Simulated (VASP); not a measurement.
# Re2Se2 in VASP: single point with PBE

Aim: the single point of Re2Se2 with PBE.

Program: VASP 6.6.1. These are calculated values, not measurements. Logs are shortened: lines on timing, memory, paths and dates and some standing lists are left out, and cuts for length are marked.

**1. The cell of the first run**

The cell holds a cluster in a box, 4 atoms: a = 12.000 Å, b = 12.000 Å, c = 12.000 Å, α = 90.00°, β = 90.00°, γ = 90.00°.

**2. Single point, PBE, collinear spin**

INCAR

```
SYSTEM = ReSe
PREC = Accurate
ENCUT = 520
EDIFF = 1E-6
ISMEAR = -1
SIGMA = 0.1
LREAL = .False.
LASPH = .True.
NELM = 200
ALGO = Normal
ISIF = 2
LWAVE = .False.
LCHARG = .False.
ISPIN = 2
MAGMOM = 2.5 -2.5 0 0
LORBIT = 11
LMAXMIX = 4
GGA = PE
NBANDS = 25
GGA_COMPAT = .False.
```

KPOINTS

```
regular mesh
0
Gamma
  1 1 1
  0 0 0
```

POSCAR

```
ReSe
1.0
   12.0000000000      0.0000000000      0.0000000000
    0.0000000000     12.0000000000      0.0000000000
    0.0000000000      0.0000000000     12.0000000000
Re Se
2 2
Direct
    0.5000000000      0.5000000000      0.6801280300
    0.5000000000      0.5000000000      0.3198719700
    0.6325094600      0.5000000000      0.5000000000
    0.3674905400      0.5000000000      0.5000000000
```

Potentials or basis: VASP PAW PBE potentials, release 64 (Re, Se).

Command:

```
$ cat potpaw_PBE.64/Re/POTCAR potpaw_PBE.64/Se/POTCAR > POTCAR
$ mpirun -np 1 vasp_gam > vasp.out
```

OUTCAR:

```text
SYSTEM = ReSe
   PREC = Accurate
   ENCUT = 520
   EDIFF = 1E-6
   ISMEAR = -1
   LREAL = .False.
   LASPH = .True.
   NELM = 200
   ISIF = 2
   ISPIN = 2
   LORBIT = 11
   GGA = PE

 ion  position               nearest neighbor table
   1  0.500  0.500  0.680-   3 2.68   4 2.68
   2  0.500  0.500  0.320-   3 2.68   4 2.68
   3  0.633  0.500  0.500-   1 2.68   2 2.68
   4  0.367  0.500  0.500-   1 2.68   2 2.68

  LATTYP: Found a simple cubic cell.
 ALAT       =    12.0000000000

  Lattice vectors:

 A1 = (  12.0000000000,   0.0000000000,   0.0000000000)
 A2 = (   0.0000000000,  12.0000000000,   0.0000000000)
 A3 = (   0.0000000000,   0.0000000000,  12.0000000000)

Analysis of symmetry for initial positions (statically):
=====================================================================
 Subroutine PRICEL returns:
 Original cell was already a primitive cell.

 Routine SETGRP: Setting up the symmetry group for a
 simple cubic supercell.

 Subroutine GETGRP returns: Found  8 space group operations
 (whereof  8 operations were pure point group operations)
 out of a pool of 48 trial point group operations.

The static configuration has the point symmetry D_2h.

Analysis of symmetry for dynamics (positions and initial velocities):
=====================================================================
 Subroutine PRICEL returns:
 Original cell was already a primitive cell.

 Routine SETGRP: Setting up the symmetry group for a
 simple cubic supercell.

 Subroutine GETGRP returns: Found  8 space group operations
 (whereof  8 operations were pure point group operations)
 out of a pool of 48 trial point group operations.

The dynamic configuration has the point symmetry D_2h.

Analysis of structural, dynamic, and magnetic symmetry:
=====================================================================
 Subroutine PRICEL returns:
 Original cell was already a primitive cell.

 Routine SETGRP: Setting up the symmetry group for a
 simple cubic supercell.

 Subroutine GETGRP returns: Found  8 space group operations
 (whereof  8 operations were pure point group operations)
 out of a pool of 48 trial point group operations.

The overall configuration has the point symmetry D_2h.

 Subroutine INISYM returns: Found  8 space group operations
 (whereof  8 operations are pure point group operations),
 and found     1 'primitive' translations

----------------------------------------------------------------------------------------

                                     Primitive cell

  volume of cell :    1728.0000

  direct lattice vectors                    reciprocal lattice vectors
    12.000000000  0.000000000  0.000000000     0.083333333  0.000000000  0.000000000
     0.000000000 12.000000000  0.000000000     0.000000000  0.083333333  0.000000000
     0.000000000  0.000000000 12.000000000     0.000000000  0.000000000  0.083333333

  length of vectors
    12.000000000 12.000000000 12.000000000     0.083333333  0.083333333  0.083333333

  position of ions in fractional coordinates (direct lattice)
     0.500000000  0.500000000  0.680128030
     0.500000000  0.500000000  0.319871970
     0.632509460  0.500000000  0.500000000
     0.367490540  0.500000000  0.500000000

  ion indices of the primitive-cell ions
   primitive index   ion index
                 1           1
                 2           2
                 3           3
                 4           4

----------------------------------------------------------------------------------------

 KPOINTS: regular mesh

Automatic generation of k-mesh.
 Grid dimensions read from file:
 generate k-points for:    1    1    1

 Generating k-lattice:

  Cartesian coordinates                     Fractional coordinates (reciprocal lattice)
     0.083333333  0.000000000  0.000000000     1.000000000  0.000000000  0.000000000
     0.000000000  0.083333333  0.000000000     0.000000000  1.000000000  0.000000000
     0.000000000  0.000000000  0.083333333     0.000000000  0.000000000  1.000000000

  Length of vectors
     0.083333333  0.083333333  0.083333333

  Shift w.r.t. Gamma in fractional coordinates (k-lattice)
     0.000000000  0.000000000  0.000000000

 Subroutine IBZKPT returns following result:
 ===========================================

 Found      1 irreducible k-points:

 Following reciprocal coordinates:
            Coordinates               Weight
  0.000000  0.000000  0.000000      1.000000
   k-points           NKPTS =      1   k-points in BZ     NKDIM =      1   number of bands    NBANDS=     25
   number of dos      NEDOS =    301   number of ions     NIONS =      4
   total plane-waves  NPLWV = 729000
   dimension x,y,z NGX =    90 NGY =   90 NGZ =   90
   dimension x,y,z NGXF=   180 NGYF=  180 NGZF=  180
   ions per type =               2   2
   NGX,Y,Z   is equivalent  to a cutoff of  12.47, 12.47, 12.47 a.u.
   NGXF,Y,Z  is equivalent  to a cutoff of  24.94, 24.94, 24.94 a.u.
 SYSTEM =  ReSe
   PREC   = accura    normal or accurate (medium, high low for compatibility)
   ISTART =      0    job   : 0-new  1-cont  2-samecut
   ICHARG =      2    charge: 1-file 2-atom 10-const
   ISPIN  =      2    spin polarized calculation?
   LNONCOLLINEAR =      F non collinear calculations
   LSORBIT =      F    spin-orbit coupling
   LASPH  =      T    aspherical Exc in radial PAW
   ENCUT  =  520.0 eV  38.22 Ry    6.18 a.u.  22.31 22.31 22.31*2*pi/ulx,y,z
   NELM   =    200;   NELMIN=  2; NELMDL= -5     # of ELM steps
   EDIFF  = 0.1E-05   stopping-criterion for ELM
   LREAL  =      F    real-space projection
   EDIFFG = 0.1E-04   stopping-criterion for IOM
   NSW    =      0    number of steps for IOM
   IBRION =     -1    ionic relax: 0-MD 1-quasi-New 2-CG
   NFREE  =      0    steps in history (QN), initial steepest desc. (CG)
   ISIF   =      2    stress and relaxation
   ISYM   =      2    0-nonsym 1-usesym 2-fastsym
   POTIM  = 0.5000    time-step for ionic-motion
   TEBEG  =    0.0;   TEEND  =   0.0 temperature during run
   PSTRESS=    0.0 pullay stress
   NELECT =      26.0000    total number of electrons
   NUPDOWN=      -1.0000    fix difference up-down
   EMIN   =  10.00;   EMAX   =-10.00  energy-range for DOS
   EFERMI =   0.00;   METHOD = LEGACY
   ISMEAR =    -1;   SIGMA  =   0.10  broadening in eV -4-tet -1-fermi 0-gaus
   EFERMI_NEDOS =   21; number of points for ismear=-14 and -15
   IALGO  =     38    algorithm
   IMIX   =      4    mixing-type and parameters
     AMIX     =   0.40;   BMIX     =  1.00
     AMIX_MAG =   1.60;   BMIX_MAG =  1.00
  volume/ion in A,a.u.               =     432.00      2915.28
  Fermi-wavevector in a.u.,A,eV,Ry     =   0.404158  0.763748  2.222428  0.163344
  Thomas-Fermi vector in A             =   1.355594
   LORBIT       =     11    0 simple, 1 ext, 2 COOP (PROOUT), +10 PAW based schemes
   GGA     = PE    functional components
   LHFCALC =     F    Hartree Fock is set to
   AEXX    =    0.0000 exact exchange contribution
   IVDW    =     0    specifies the selected vdW correction
   LEPSILON=     F    determine dielectric tensor
   LRPA    =     F    only Hartree local field effects (RPA)
 spin polarized calculation
  energy-cutoff  :      520.00
  volume of cell :     1728.00
 maximum number of plane-waves:     23293
 NGX is ok and might be reduce to    90

 number of electron      25.9999995 magnetization      -0.0000000

 number of electron      25.9999995 magnetization       0.0000000

 Free energy of the ion-electron system (eV)
  ---------------------------------------------------
  ext. energy  EPLUGINS =         0.00000000
  ---------------------------------------------------
  free energy    TOTEN  =       -19.79590607 eV

  energy without entropy =      -19.76239524  energy(sigma->0) =      -19.77915065

 E-fermi :  -4.1021     XC(G=0):  -1.3388

 val. band max:       -4.5152680427   @ k =   0.0000   0.0000   0.0000
 cond. band min:      -3.6866476279   @ k =   0.0000   0.0000   0.0000
 fundamental gap:      0.8286204149
 Fermi energy:        -4.1021114872

 spin component 1

 k-point     1 :       0.0000    0.0000    0.0000
  band No.  band energies     occupation
      1     -16.8503      1.00000
      2     -16.1679      1.00000
      3      -8.1137      1.00000
      4      -7.8512      1.00000
      5      -7.4912      1.00000
      6      -6.7956      1.00000
[... 17 lines left out ...]
     24       0.1988      0.00000
     25       0.3912      0.00000
 Fermi energy:        -4.1021114872

 spin component 2

 k-point     1 :       0.0000    0.0000    0.0000
  band No.  band energies     occupation
      1     -16.8503      1.00000
      2     -16.1679      1.00000
      3      -8.1137      1.00000
      4      -7.8512      1.00000
      5      -7.4912      1.00000
      6      -6.7956      1.00000
[... 17 lines left out ...]
     24       0.1988      0.00000
     25       0.3912      0.00000

------------------------ aborting loop because EDIFF is reached ----------------------------------------

  FORCE on cell =-STRESS in cart. coord.  units (eV):
  Direction    XX          YY          ZZ          XY          YZ          ZX
  --------------------------------------------------------------------------------------
  -------------------------------------------------------------------------------------
  Total       -5.7087232     -0.0169202    -15.3425822      0.0000000      0.0000000      0.0000000
  in kB       -5.2930480     -0.0156882    -14.2254267      0.0000000      0.0000000      0.0000000
  external PRESSURE =      -6.5113876 kB  Pullay stress =       0.0000000 kB

 VOLUME and BASIS-vectors are now :
 -----------------------------------------------------------------------------
  energy-cutoff  :      520.00
  volume of cell :     1728.00
      direct lattice vectors                 reciprocal lattice vectors
    12.000000000  0.000000000  0.000000000     0.083333333  0.000000000  0.000000000
     0.000000000 12.000000000  0.000000000     0.000000000  0.083333333  0.000000000
     0.000000000  0.000000000 12.000000000     0.000000000  0.000000000  0.083333333

 POSITION                                       TOTAL-FORCE (eV/Angst)
 -----------------------------------------------------------------------------------
      6.00000      6.00000      8.16154         0.000000      0.000000     -3.517789
      6.00000      6.00000      3.83846         0.000000      0.000000      3.517789
      7.59011      6.00000      6.00000        -1.790529      0.000000     -0.000000
      4.40989      6.00000      6.00000         1.790529     -0.000000     -0.000000
 -----------------------------------------------------------------------------------
    total drift:                                0.000000     -0.000000     -0.000000

  FREE ENERGIE OF THE ION-ELECTRON SYSTEM (eV)
  ---------------------------------------------------
  free  energy   TOTEN  =       -19.7959060739 eV

  energy  without entropy=      -19.7623952355  energy(sigma->0) =      -19.77915065

 total charge

# of ion       s       p       d       tot
------------------------------------------
    1        0.567   0.117   4.548   5.232
    2        0.567   0.117   4.548   5.232
    3        1.481   2.179   0.028   3.688
    4        1.481   2.179   0.028   3.688
--------------------------------------------------
tot          4.095   4.593   9.153  17.841

 magnetization (x)

# of ion       s       p       d       tot
------------------------------------------
    1        0.219   0.024   3.207   3.450
    2       -0.219  -0.024  -3.207  -3.450
    3        0.000   0.000   0.000   0.000
    4        0.000   0.000   0.000   0.000
--------------------------------------------------
tot          0.000   0.000   0.000   0.000
```

It took 13 min on 1 thread of Intel Xeon (Emerald Rapids), shared host; peak memory 1.7 GiB.

What came out:

* Free energy: -19.7959 eV
* Largest force: 3.518 eV/Å
* Gap between the frontier levels: 0.83 eV
* Net moment: 0.00 μB per cell
* Site moments: Re +3.45, -3.45; Se +0.00 μB
* Valence electrons inside the program's atomic spheres: Re 5.23; Se 3.69

Forces in eV/Å, atoms in the order of the input:
```
Re   0.000  0.000 -3.518
Re   0.000  0.000  3.518
Se  -1.791  0.000  0.000
Se   1.791  0.000  0.000
```

Levels at points of the mesh, in eV from the valence-band top:
Spin up:
```
           k point  band 9  band 10  band 11  band 12  band 13  band 14  band 15  band 16  band 17  band 18
(0.00, 0.00, 0.00)   -1.30    -1.05    -0.85    -0.46     0.00     0.83     1.20     1.38     1.42     1.44
```
Spin down:
```csv
k point,band 9,band 10,band 11,band 12,band 13,band 14,band 15,band 16,band 17,band 18
"(0.00, 0.00, 0.00)",-1.30,-1.05,-0.85,-0.46,0.00,0.83,1.20,1.38,1.42,1.44
```

Caveat: spin-orbit coupling is left out, which moves the levels of the heavy elements.
